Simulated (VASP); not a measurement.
Here is a VASP 6.6.1 calculation.

POSCAR

```
GaP
1.0
   -0.0136262500      2.7252500000      2.7252500000
    2.7252500000     -0.0136262500      2.7252500000
    2.7116237500      2.7116237500      0.0000000000
Ga P
1 1
Direct
    0.0000000000      0.0000000000      0.0000000000
    0.7500000000      0.7500000000      0.7500000000
```

File INCAR.step1:

```
SYSTEM = GaP
ALGO     = Normal         ! electronic algorithm
EDIFF    = 1E-4           ! SCF threshold, eV
ENCUT    = 520            ! plane-wave cutoff, eV
GGA      = PE             ! functional
ISMEAR   = 0              ! smearing method
LASPH    = .True.         ! aspherical terms in the spheres
LCHARG   = .False.        ! write CHGCAR
LREAL    = .False.        ! projectors in reciprocal space
LWAVE    = .True.         ! write WAVECAR
NBANDS   = 16             ! bands
NELM     = 60             ! most SCF steps
PREC     = Accurate       ! precision mode
SIGMA    = 0.05           ! smearing width, eV
```

The input INCAR.step2:

```
SYSTEM = GaP
ALGO     = Normal         ! electronic algorithm
EDIFF    = 1E-6           ! SCF threshold, eV
ENCUT    = 520            ! plane-wave cutoff, eV
ISIF     = 2              ! what is computed and relaxed
ISMEAR   = 0              ! smearing method
ISTART   = 1            
LASPH    = .True.         ! aspherical terms in the spheres
LCHARG   = .False.        ! write CHGCAR
LMIXTAU  = .True.       
LREAL    = .False.        ! projectors in reciprocal space
LWAVE    = .False.        ! write WAVECAR
METAGGA  = R2SCAN         ! meta-GGA
NBANDS   = 16             ! bands
NELM     = 60             ! most SCF steps
PREC     = Accurate       ! precision mode
SIGMA    = 0.05           ! smearing width, eV
```

Contents of KPOINTS:

```
k-points
0
Gamma
  8 8 8
  0 0 0
```

Potentials or basis: VASP PAW PBE potentials, release 64 (Ga_d, P).

Launch:

```sh
$ cat potpaw_PBE.64/Ga_d/POTCAR potpaw_PBE.64/P/POTCAR > POTCAR
$ cp INCAR.step1 INCAR
$ mpirun -np 1 vasp_std > vasp.out
$ cp INCAR.step2 INCAR
$ mpirun -np 1 vasp_std > vasp.out
```

(1) What does it give for the pressure?

(2) Predict the band gap on the k mesh.

(3) Estimate the largest force.

Results:

(1) 0.0 GPa.

(2) 1.87 eV (least direct gap 2.32 eV).

(3) 0.073 eV/Å.

Caveat: the cell differs from its parent crystal (strain -0.0100 x Voigt [0, 0, 0, 0, 0, 1]); the PAW data sets were made with another functional, which shifts forces and pressure a little.

Cost: the r2SCAN single point behind this (2 atoms in its input) needed 2.2 min (wall time) on one MPI rank of Intel Xeon 6975P-C (Granite Rapids). The host was shared with other jobs, which can slow a run.
